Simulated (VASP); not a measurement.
# TaN (Fm-3m) in VASP: further runs, part 3 of 3

VASP 6.6.1. The steps go on from the part before.

**4. Single point, LDA**

The input, INCAR:

```
ALGO = Normal ; EDIFF = 1E-6
ENCUT = 600 ; GGA = CA
GGA_COMPAT = False ; ISIF = 2
ISMEAR = 0 ; LASPH = True
LCHARG = True ; LELF = True
LREAL = False ; LVHAR = True
LWAVE = False ; NBANDS = 15
NELM = 120 ; PREC = Accurate
SIGMA = 0.1
```

The input, KPOINTS:

```
k-points
0
Gamma
  8 8 8
```

The input, POSCAR:

```
TaN
1.0
    0.0000000000      2.1747615134      2.1747615134
    2.1747615134      0.0000000000      2.1747615134
    2.1747615134      2.1747615134      0.0000000000
Ta N
1 1
Direct
    0.0000000000      0.0000000000      0.0000000000
    0.5000000000      0.5000000000      0.5000000000
```

Potentials or basis: VASP PAW LDA potentials, release 64 (Ta_pv, N).

Started as:

```sh
$ cat potpaw_LDA.64/Ta_pv/POTCAR potpaw_LDA.64/N/POTCAR > POTCAR
$ mpirun -np 1 vasp_std > vasp.out
```

OUTCAR:

```text
EDIFF = 1E-6
   ENCUT = 600
   GGA = CA
   ISIF = 2
   ISMEAR = 0
   LASPH = True
   LREAL = False
   NELM = 120
   PREC = Accurate

 ion  position               nearest neighbor table
   1  0.000  0.000  0.000-   2 2.17   2 2.17   2 2.17   2 2.17   2 2.17   2 2.17
   2  0.500  0.500  0.500-   1 2.17   1 2.17   1 2.17   1 2.17   1 2.17   1 2.17

  LATTYP: Found a face centered cubic cell.
 ALAT       =     4.3495230268

  Lattice vectors:

 A1 = (   0.0000000000,   2.1747615134,   2.1747615134)
 A2 = (   2.1747615134,   0.0000000000,   2.1747615134)
 A3 = (   2.1747615134,   2.1747615134,   0.0000000000)

Analysis of symmetry for initial positions (statically):
=====================================================================
 Subroutine PRICEL returns:
 Original cell was already a primitive cell.

 Routine SETGRP: Setting up the symmetry group for a
 face centered cubic supercell.

 Subroutine GETGRP returns: Found 48 space group operations
 (whereof 48 operations were pure point group operations)
 out of a pool of 48 trial point group operations.

The static configuration has the point symmetry O_h .

Analysis of symmetry for dynamics (positions and initial velocities):
=====================================================================
 Subroutine PRICEL returns:
 Original cell was already a primitive cell.

 Routine SETGRP: Setting up the symmetry group for a
 face centered cubic supercell.

 Subroutine GETGRP returns: Found 48 space group operations
 (whereof 48 operations were pure point group operations)
 out of a pool of 48 trial point group operations.

The dynamic configuration has the point symmetry O_h .

 Subroutine INISYM returns: Found 48 space group operations
 (whereof 48 operations are pure point group operations),
 and found     1 'primitive' translations

----------------------------------------------------------------------------------------

                                     Primitive cell

  volume of cell :      20.5715

  direct lattice vectors                    reciprocal lattice vectors
     0.000000000  2.174761513  2.174761513    -0.229910267  0.229910267  0.229910267
     2.174761513  0.000000000  2.174761513     0.229910267 -0.229910267  0.229910267
     2.174761513  2.174761513  0.000000000     0.229910267  0.229910267 -0.229910267

  length of vectors
     3.075577227  3.075577227  3.075577227     0.398216263  0.398216263  0.398216263

  position of ions in fractional coordinates (direct lattice)
     0.000000000  0.000000000  0.000000000
     0.500000000  0.500000000  0.500000000

  ion indices of the primitive-cell ions
   primitive index   ion index
                 1           1
                 2           2

----------------------------------------------------------------------------------------

 KPOINTS: k-points

Automatic generation of k-mesh.
 Grid dimensions read from file:
 generate k-points for:    8    8    8

 Generating k-lattice:

  Cartesian coordinates                     Fractional coordinates (reciprocal lattice)
    -0.028738783  0.028738783  0.028738783     0.125000000  0.000000000  0.000000000
     0.028738783 -0.028738783  0.028738783     0.000000000  0.125000000  0.000000000
     0.028738783  0.028738783 -0.028738783     0.000000000  0.000000000  0.125000000

  Length of vectors
     0.049777033  0.049777033  0.049777033
[... 38 lines left out ...]
   total plane-waves  NPLWV =  21952
   dimension x,y,z NGX =    28 NGY =   28 NGZ =   28
   dimension x,y,z NGXF=    56 NGYF=   56 NGZF=   56
   ions per type =               1   1
   NGX,Y,Z   is equivalent  to a cutoff of  15.14, 15.14, 15.14 a.u.
   NGXF,Y,Z  is equivalent  to a cutoff of  30.27, 30.27, 30.27 a.u.
 SYSTEM =  unknown system
   PREC   = accura    normal or accurate (medium, high low for compatibility)
   ISTART =      0    job   : 0-new  1-cont  2-samecut
   ICHARG =      2    charge: 1-file 2-atom 10-const
   ISPIN  =      1    spin polarized calculation?
   LNONCOLLINEAR =      F non collinear calculations
   LSORBIT =      F    spin-orbit coupling
   LASPH  =      T    aspherical Exc in radial PAW
   ENCUT  =  600.0 eV  44.10 Ry    6.64 a.u.   6.14  6.14  6.14*2*pi/ulx,y,z
   NELM   =    120;   NELMIN=  2; NELMDL= -5     # of ELM steps
   EDIFF  = 0.1E-05   stopping-criterion for ELM
   LREAL  =      F    real-space projection
   EDIFFG = 0.1E-04   stopping-criterion for IOM
   NSW    =      0    number of steps for IOM
   IBRION =     -1    ionic relax: 0-MD 1-quasi-New 2-CG
   NFREE  =      0    steps in history (QN), initial steepest desc. (CG)
   ISIF   =      2    stress and relaxation
   ISYM   =      2    0-nonsym 1-usesym 2-fastsym
   POTIM  = 0.5000    time-step for ionic-motion
   TEBEG  =    0.0;   TEEND  =   0.0 temperature during run
   PSTRESS=    0.0 pullay stress
   NELECT =      16.0000    total number of electrons
   NUPDOWN=      -1.0000    fix difference up-down
   EMIN   =  10.00;   EMAX   =-10.00  energy-range for DOS
   EFERMI =   0.00;   METHOD = LEGACY
   ISMEAR =     0;   SIGMA  =   0.10  broadening in eV -4-tet -1-fermi 0-gaus
   EFERMI_NEDOS =   21; number of points for ismear=-14 and -15
   IALGO  =     38    algorithm
   IMIX   =      4    mixing-type and parameters
     AMIX     =   0.40;   BMIX     =  1.00
     AMIX_MAG =   1.60;   BMIX_MAG =  1.00
  volume/ion in A,a.u.               =      10.29        69.41
  Fermi-wavevector in a.u.,A,eV,Ry     =   1.505543  2.845064 30.839781  2.266660
  Thomas-Fermi vector in A             =   2.616378
   LORBIT       =      0    0 simple, 1 ext, 2 COOP (PROOUT), +10 PAW based schemes
   GGA     = CA    functional components
   LHFCALC =     F    Hartree Fock is set to
   AEXX    =    0.0000 exact exchange contribution
   IVDW    =     0    specifies the selected vdW correction
   LEPSILON=     F    determine dielectric tensor
   LRPA    =     F    only Hartree local field effects (RPA)
 non-spin polarized calculation
 Gauss-broadening in eV      SIGMA  =   0.10
  energy-cutoff  :      600.00
  volume of cell :       20.57
 maximum number of plane-waves:       701
 NGX is ok and might be reduce to    28

 number of electron      16.0000001 magnetization

 Free energy of the ion-electron system (eV)
  ---------------------------------------------------
  ext. energy  EPLUGINS =         0.00000000
  ---------------------------------------------------
  free energy    TOTEN  =       -24.12565097 eV

  energy without entropy =      -24.12256951  energy(sigma->0) =      -24.12411024

 E-fermi :   9.8324     XC(G=0): -13.8406

 val. band max:        9.7918591479   @ k =   0.0000   0.0000   0.0000
 cond. band min:      10.0082072007   @ k =  -0.3750   0.2500   0.1250
 fundamental gap:      0.2163480528
 Fermi energy:         9.8324148078

 k-point     1 :       0.0000    0.0000    0.0000
  band No.  band energies     occupation
      1     -25.7066      2.00000
      2     -25.7066      2.00000
      3     -25.7066      2.00000
      4      -9.0939      2.00000
      5       5.9252      2.00000
      6       5.9252      2.00000
      7       5.9252      2.00000
      8       7.5587      2.00000
      9       7.5587      2.00000
     10       7.5587      2.00000
     11       9.7919      1.43373
     12       9.7919      1.43372
     13      11.8074      0.00000
     14      19.2779      0.00000
[... 401 lines left out ...]
      2     -26.0520      2.00000
      3     -25.8855      2.00000
      4      -6.4662      2.00000
      5       0.4477      2.00000
      6       2.5706      2.00000
      7       2.5861      2.00000
      8      10.0082      0.01292
      9      10.4746      0.00000
     10      12.5230      0.00000
     11      15.2710      0.00000
     12      16.4107      0.00000
     13      18.5182      0.00000
     14      20.4199      0.00000
     15      21.2995      0.00000

 [... further k-points ...]

------------------------ aborting loop because EDIFF is reached ----------------------------------------

  FORCE on cell =-STRESS in cart. coord.  units (eV):
  Direction    XX          YY          ZZ          XY          YZ          ZX
  --------------------------------------------------------------------------------------
  -------------------------------------------------------------------------------------
  Total        0.2427826      0.2427826      0.2427826      0.0000000     -0.0000000     -0.0000000
  in kB       18.9087695     18.9087695     18.9087695      0.0000000     -0.0000000     -0.0000000
  external PRESSURE =      18.9087695 kB  Pullay stress =       0.0000000 kB

 VOLUME and BASIS-vectors are now :
 -----------------------------------------------------------------------------
  energy-cutoff  :      600.00
  volume of cell :       20.57
      direct lattice vectors                 reciprocal lattice vectors
     0.000000000  2.174761513  2.174761513    -0.229910267  0.229910267  0.229910267
     2.174761513  0.000000000  2.174761513     0.229910267 -0.229910267  0.229910267
     2.174761513  2.174761513  0.000000000     0.229910267  0.229910267 -0.229910267

 POSITION                                       TOTAL-FORCE (eV/Angst)
 -----------------------------------------------------------------------------------
      0.00000      0.00000      0.00000         0.000000     -0.000000     -0.000000
      2.17476      2.17476      2.17476        -0.000000      0.000000      0.000000
 -----------------------------------------------------------------------------------
    total drift:                                0.000000      0.000000      0.000000

  FREE ENERGIE OF THE ION-ELECTRON SYSTEM (eV)
  ---------------------------------------------------
  free  energy   TOTEN  =       -24.1256509718 eV

  energy  without entropy=      -24.1225695071  energy(sigma->0) =      -24.12411024
```

OSZICAR:

```text
N       E                     dE             d eps       ncg     rms          rms(c)
DAV:   1     0.102511901245E+03    0.10251E+03   -0.91374E+03   870   0.123E+03
DAV:   2    -0.238116945273E+02   -0.12632E+03   -0.11957E+03  1038   0.321E+02
DAV:   3    -0.271252994512E+02   -0.33136E+01   -0.32755E+01   961   0.482E+01
DAV:   4    -0.271387294350E+02   -0.13430E-01   -0.13426E-01  1080   0.337E+00
DAV:   5    -0.271388035582E+02   -0.74123E-04   -0.74120E-04   996   0.218E-01    0.256E+01
DAV:   6    -0.242742607566E+02    0.28645E+01   -0.60882E+00   934   0.265E+01    0.108E+01
DAV:   7    -0.241669649471E+02    0.10730E+00   -0.38777E-01  1045   0.530E+00    0.732E+00
DAV:   8    -0.241304023588E+02    0.36563E-01   -0.14511E-01   898   0.308E+00    0.137E+00
DAV:   9    -0.241258527081E+02    0.45497E-02   -0.13499E-02   905   0.913E-01    0.279E-01
DAV:  10    -0.241256754148E+02    0.17729E-03   -0.55626E-04  1003   0.282E-01    0.813E-02
DAV:  11    -0.241256513063E+02    0.24109E-04   -0.52169E-05   898   0.755E-02    0.163E-02
DAV:  12    -0.241256509718E+02    0.33451E-06   -0.32225E-06   961   0.159E-02
   1 F= -.24125651E+02 E0= -.24124110E+02  d E =-.308146E-02
```

It took 17 s on 1 thread of Intel Xeon (Emerald Rapids), shared host; peak memory 0.15 GiB.

What came out:

- Free energy: -24.1257 eV
- Pressure: 1.9 GPa
- Band gap on the k mesh: zero (bands 8 and 9 overlap by 4.21 eV)

Levels at points of the mesh, in eV from the Fermi level:
```
           k point  band 4  band 5  band 6  band 7  band 8  band 9  band 10  band 11  band 12  band 13
(0.00, 0.00, 0.00)  -18.93   -3.91   -3.91   -3.91   -2.27   -2.27    -2.27    -0.04    -0.04     1.97
(0.50, 0.00, 0.00)  -15.60  -10.65   -7.86   -7.86    1.94    1.94     2.06     4.01     7.82     7.82
(0.50, 0.50, 0.00)  -17.65   -6.65   -5.75   -4.69   -4.69    2.12     3.68     3.68     4.94     7.12
```

Caveat: spin-orbit coupling is left out, which moves the levels of the heavy elements.

**5. Overview**

```csv
task,cell,k mesh,gap on the mesh (eV),pressure (GPa)
relaxation of cell and atoms,"relaxed from a = 3.076 Å, angles 60.0°, 2 atoms",16 × 16 × 16,none,0.0
single point,"a = 3.074 Å, angles 60.0°, 2 atoms",16 × 16 × 16,none,2.2
single point,"a = 3.076 Å, angles 60.0°, 2 atoms",8 × 8 × 8,none,1.9
```

Alike in all rows: level LDA; potentials or basis VASP PAW LDA potentials, release 64 (Ta_pv, N); no spin polarisation; cutoff (eV) 600; smearing gaussian 0.1 eV.

Caveats: spin-orbit coupling is left out, which moves the levels of the heavy elements; the highest band is partly filled, so the run has too few bands (at least some runs).

Absolute energies hang on the potentials; compare differences alone.

The gap in the log of VASP goes by the Fermi energy; the results here count the filled bands.